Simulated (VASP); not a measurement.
# Te2P (Fm-3m) in VASP: relaxation of cell and atoms with PBE

Aim: the relaxation of cell and atoms of Te2P with PBE.

Everything below comes from runs of VASP 6.6.1. Logs are shortened: lines on timing, memory, paths and dates and some standing lists are left out, and cuts for length are marked.

## (1) The cell of the first run

The structure is cubic, space group Fm-3m (No. 225). The conventional cell has a = 6.876 Å, b = 6.876 Å, c = 6.876 Å, α = 90.00°, β = 90.00°, γ = 90.00°. Within 3.9 Å of Te (site symmetry -43m) lie 4 P at 2.98 Å and 6 Te at 3.44 Å. P (site symmetry m-3m) has 8 Te at 2.98 Å within 3.9 Å.

## (2) Relaxation of cell and atoms, PBE

File INCAR:

```
PREC     = Accurate       # precision mode
ENCUT    = 500            # plane-wave cutoff, eV
EDIFF    = 1E-7           # SCF threshold, eV
ISMEAR   = 0              # smearing method
SIGMA    = 0.1            # smearing width, eV
LREAL    = F              # projectors in reciprocal space
LASPH    = T              # aspherical terms in the spheres
NELM     = 120            # most SCF steps
ALGO     = Normal         # electronic algorithm
ISIF     = 3              # what is computed and relaxed
LWAVE    = F              # write WAVECAR
LCHARG   = F              # write CHGCAR
GGA      = PE             # functional
IBRION   = 2              # ionic algorithm
NSW      = 100            # ionic steps
EDIFFG   = -0.01          # ionic threshold
GGA_COMPAT= F            
NELMIN   = 4
```

File KPOINTS:

```
Automatic mesh
0
Gamma
  10 10 10
```

File POSCAR:

```
Te2P
1.0
    0.0000000000      3.4379901432      3.4379901432
    3.4379901432      0.0000000000      3.4379901432
    3.4379901432      3.4379901432      0.0000000000
Te P
2 1
Direct
    0.2500000000      0.2500000000      0.2500000000
    0.7500000000      0.7500000000      0.7500000000
    0.0000000000      0.0000000000      0.0000000000
```

Potentials or basis: VASP PAW PBE potentials, release 64 (Te, P).

Started as:

```console
cat potpaw_PBE.64/Te/POTCAR potpaw_PBE.64/P/POTCAR > POTCAR
mpirun -np 1 vasp_std > vasp.out
```

OUTCAR:

```text
PREC = Accurate
   ENCUT = 500
   EDIFF = 1E-7
   ISMEAR = 0
   LREAL = F
   LASPH = T
   NELM = 120
   ISIF = 3
   GGA = PE
   IBRION = 2
   NSW = 100
   EDIFFG = -0.01
   NELMIN = 4

 ion  position               nearest neighbor table
   1  0.250  0.250  0.250-   3 2.98   3 2.98   3 2.98   3 2.98   2 3.44   2 3.44   2 3.44   2 3.44
                             2 3.44   2 3.44
   2  0.750  0.750  0.750-   3 2.98   3 2.98   3 2.98   3 2.98   1 3.44   1 3.44   1 3.44   1 3.44
                             1 3.44   1 3.44
   3  0.000  0.000  0.000-   2 2.98   2 2.98   2 2.98   1 2.98   1 2.98   1 2.98   2 2.98   1 2.98

  LATTYP: Found a face centered cubic cell.
 ALAT       =     6.8759802864

  Lattice vectors:

 A1 = (   0.0000000000,   3.4379901432,   3.4379901432)
 A2 = (   3.4379901432,   0.0000000000,   3.4379901432)
 A3 = (   3.4379901432,   3.4379901432,   0.0000000000)

Analysis of symmetry for initial positions (statically):
=====================================================================
 Subroutine PRICEL returns:
 Original cell was already a primitive cell.

 Routine SETGRP: Setting up the symmetry group for a
 face centered cubic supercell.

 Subroutine GETGRP returns: Found 48 space group operations
 (whereof 48 operations were pure point group operations)
 out of a pool of 48 trial point group operations.

The static configuration has the point symmetry O_h .

Analysis of symmetry for dynamics (positions and initial velocities):
=====================================================================
 Subroutine PRICEL returns:
 Original cell was already a primitive cell.

 Routine SETGRP: Setting up the symmetry group for a
 face centered cubic supercell.

 Subroutine GETGRP returns: Found 48 space group operations
 (whereof 48 operations were pure point group operations)
 out of a pool of 48 trial point group operations.

The dynamic configuration has the point symmetry O_h .

 Subroutine INISYM returns: Found 48 space group operations
 (whereof 48 operations are pure point group operations),
 and found     1 'primitive' translations

----------------------------------------------------------------------------------------

                                     Primitive cell

[... 109 lines left out ...]
   IALGO  =     38    algorithm
   IMIX   =      4    mixing-type and parameters
     AMIX     =   0.40;   BMIX     =  1.00
     AMIX_MAG =   1.60;   BMIX_MAG =  1.00
  volume/ion in A,a.u.               =      27.09       182.82
  Fermi-wavevector in a.u.,A,eV,Ry     =   0.971799  1.836434 12.849255  0.944394
  Thomas-Fermi vector in A             =   2.102046
   LORBIT       =      0    0 simple, 1 ext, 2 COOP (PROOUT), +10 PAW based schemes
   GGA     = PE    functional components
   LHFCALC =     F    Hartree Fock is set to
   AEXX    =    0.0000 exact exchange contribution
   IVDW    =     0    specifies the selected vdW correction
   LEPSILON=     F    determine dielectric tensor
   LRPA    =     F    only Hartree local field effects (RPA)
 conjugate gradient relaxation of ions
 non-spin polarized calculation
 Gauss-broadening in eV      SIGMA  =   0.10
  energy-cutoff  :      500.00
  volume of cell :       81.27
 maximum number of plane-waves:      2085
   NGX = 17   NGY = 17   NGZ = 17

--------------------------------------- Ionic step        1  -------------------------------------------

 number of electron      16.9999999 magnetization

 Free energy of the ion-electron system (eV)
  ---------------------------------------------------
  ext. energy  EPLUGINS =         0.00000000
  ---------------------------------------------------
  free energy    TOTEN  =       -10.03602833 eV

  energy without entropy =      -10.02579778  energy(sigma->0) =      -10.03091305

------------------------ aborting loop because EDIFF is reached ----------------------------------------

  FORCE on cell =-STRESS in cart. coord.  units (eV):
  Direction    XX          YY          ZZ          XY          YZ          ZX
  --------------------------------------------------------------------------------------
  -------------------------------------------------------------------------------------
  Total        0.3576657      0.3576657      0.3576657     -0.0000000      0.0000000     -0.0000000
  in kB        7.0508914      7.0508914      7.0508914     -0.0000000      0.0000000     -0.0000000
  external PRESSURE =       7.0508914 kB  Pullay stress =       0.0000000 kB
[... 61 lines left out ...]
--------------------------------------- Ionic step        3  -------------------------------------------

 number of electron      16.9999999 magnetization

 Free energy of the ion-electron system (eV)
  ---------------------------------------------------
  ext. energy  EPLUGINS =         0.00000000
  ---------------------------------------------------
  free energy    TOTEN  =       -10.03839992 eV

  energy without entropy =      -10.02771201  energy(sigma->0) =      -10.03305597

 E-fermi :   6.8516     XC(G=0):  -9.5717

 val. band max:        6.8482409934   @ k =   0.2000   0.1000   0.0000
 cond. band min:       6.8721596616   @ k =   0.4000   0.3000   0.0000
 fundamental gap:      0.0239186682
 Fermi energy:         6.8516351744

 k-point     1 :       0.0000    0.0000    0.0000
  band No.  band energies     occupation
      1      -7.2964      2.00000
      2      -2.6778      2.00000
      3      -0.9644      2.00000
      4       3.3295      2.00000
      5       3.3295      2.00000
      6       3.3295      2.00000
      7       3.6844      2.00000
      8       3.6844      2.00000
      9       3.6844      2.00000
     10       7.8753      0.00000
     11       7.8753      0.00000
     12       7.8753      0.00000
[... 331 lines left out ...]
 k-point    24 :       0.4000    0.3000    0.0000
  band No.  band energies     occupation
      1      -6.0158      2.00000
      2      -3.8094      2.00000
      3      -3.1510      2.00000
      4       1.3727      2.00000
      5       1.4332      2.00000
      6       3.7091      2.00000
      7       5.6664      2.00000
      8       6.3467      2.00000
      9       6.8722      0.77162
     10       7.3042      0.00000
     11       8.8791      0.00000
     12       8.9157      0.00000

 [... further k-points ...]

------------------------ aborting loop because EDIFF is reached ----------------------------------------

  FORCE on cell =-STRESS in cart. coord.  units (eV):
  Direction    XX          YY          ZZ          XY          YZ          ZX
  --------------------------------------------------------------------------------------
  -------------------------------------------------------------------------------------
  Total        0.0011128      0.0011128      0.0011128      0.0000000      0.0000000      0.0000000
  in kB        0.0216455      0.0216455      0.0216455      0.0000000      0.0000000      0.0000000
  external PRESSURE =       0.0216455 kB  Pullay stress =       0.0000000 kB
[... 18 lines left out ...]
  FREE ENERGIE OF THE ION-ELECTRON SYSTEM (eV)
  ---------------------------------------------------
  free  energy   TOTEN  =       -10.0383999248 eV

  energy  without entropy=      -10.0277120102  energy(sigma->0) =      -10.03305597

 reached required accuracy - stopping structural energy minimisation
```

Run time: 82 s. Hardware: 1 thread of Intel Xeon 8481C, shared host; peak memory 0.24 GiB.

What came out:

| Item | Value |
| --- | --- |
| Free energy | -10.0384 eV |
| Relaxed volume | 27.46 Å³/atom |
| Relaxed cell | a = 4.884 Å, b = 4.884 Å, c = 4.884 Å, α = 60.00°, β = 60.00°, γ = 60.00° |
| Space group after relaxing (to 0.1 Å) | Fm-3m (No. 225) |
| Energy gained by relaxing | 0.8 meV/atom |
| Ionic steps | 3 |
| Pressure after relaxing | 0.0 GPa |
| Band gap on the k mesh | zero (an odd number of electrons rules out a gap without spin polarisation) |

The path:
```
step  energy change (eV)  largest force (eV/Å)  pressure (GPa)  volume (Å³)
   1              0.0000                0.0000            0.71        81.27
   2             -0.0022                0.0000           -0.19        82.68
   3             -0.0024                0.0000            0.00        82.37
```

Final structure:
```cif
data_structure
_symmetry_space_group_name_H-M 'P 1'
_symmetry_Int_Tables_number 1
_cell_length_a 4.8838
_cell_length_b 4.8838
_cell_length_c 4.8838
_cell_angle_alpha 60.000
_cell_angle_beta 60.000
_cell_angle_gamma 60.000
_cell_volume 82.37
loop_
_atom_site_label
_atom_site_type_symbol
_atom_site_fract_x
_atom_site_fract_y
_atom_site_fract_z
_atom_site_occupancy
Te1 Te 0.25000 0.25000 0.25000 1
Te2 Te 0.75000 0.75000 0.75000 1
P1 P 0.00000 0.00000 0.00000 1
```

Caveat: spin-orbit coupling is left out, which moves the levels of the heavy elements; an odd number of electrons without spin polarisation forces a metal; a magnetic or distorted state may lie lower.

The gap in the log of VASP goes by the Fermi energy; the results here count the filled bands.